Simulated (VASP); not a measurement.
Write the native input for VASP 6.6.1 that does the following.

```yaml
Task: single point
Functional: LDA
Potentials_or_basis: VASP PAW LDA potentials, release 64 (Sc_sv, C)
Cutoff: 520 eV
k_mesh: 6 × 6 × 1
Occupations: gaussian, width 0.1 eV
Spin: no spin polarisation
Dipole_correction: yes
Further_INCAR_settings: LREAL = Auto; ALGO = Normal; EDIFF = 1e-07; NBANDS = 104
```

The structure of Sc16C lies in POSCAR:

```
Sc16C
1.0
    6.4591689165      0.0000000000      0.0000000000
   -3.2295844583      5.5938043690      0.0000000000
    0.0000000000      0.0000000000     22.9154736157
Sc C
16 1
Direct
    0.3333333333      0.1666666667      0.1745545419
    0.3333333333      0.6666666667      0.1745545419
    0.8333333333      0.1666666667      0.1745545419
    0.8333333333      0.6666666667      0.1745545419
    0.1666666667      0.3333333333      0.2833228634
    0.1666666667      0.8333333333      0.2833228634
    0.6666666667      0.3333333333      0.2833228634
    0.6666666667      0.8333333333      0.2833228634
    0.3333333333      0.1666666667      0.3924187812
    0.3333333333      0.6666666667      0.3924187812
    0.8333333333      0.1666666667      0.3924187812
    0.8333333333      0.6666666667      0.3924187812
    0.1666666667      0.3333333333      0.4981556920
    0.1666666667      0.8333333333      0.4981556920
    0.6666666667      0.3333333333      0.4981556920
    0.6666666667      0.8333333333      0.4981556920
    0.5000000000      0.5000000000      0.5327651838
```

The input as run:

INCAR

```
PREC = Accurate
ENCUT = 520
EDIFF = 1E-7
ISMEAR = 0
SIGMA = 0.1
LREAL = Auto
LASPH = T
NELM = 100
ALGO = Normal
ISIF = 2
LWAVE = F
LCHARG = F
LDIPOL = T
IDIPOL = 3
DIPOL = 0.5 0.5 0.349
NBANDS = 104
```

KPOINTS

```
Automatic mesh
0
Gamma
  6 6 1
```

Potentials or basis: VASP PAW LDA potentials, release 64 (Sc_sv, C).

The run is started by

```console
$ cat potpaw_LDA.64/Sc_sv/POTCAR potpaw_LDA.64/C/POTCAR > POTCAR
$ mpirun -np 1 vasp_std > vasp.out
```

Results of the run:

```json
{"Largest force": "0.398 eV/Å", "Band gap on the k mesh": "zero (bands 90 and 91 overlap by 0.03 eV)"}
```

It took 31 min on 1 thread of Intel(R) Xeon(R) Platinum 8488C (Sapphire Rapids), with other jobs on the host, peak memory 0.76 GiB.
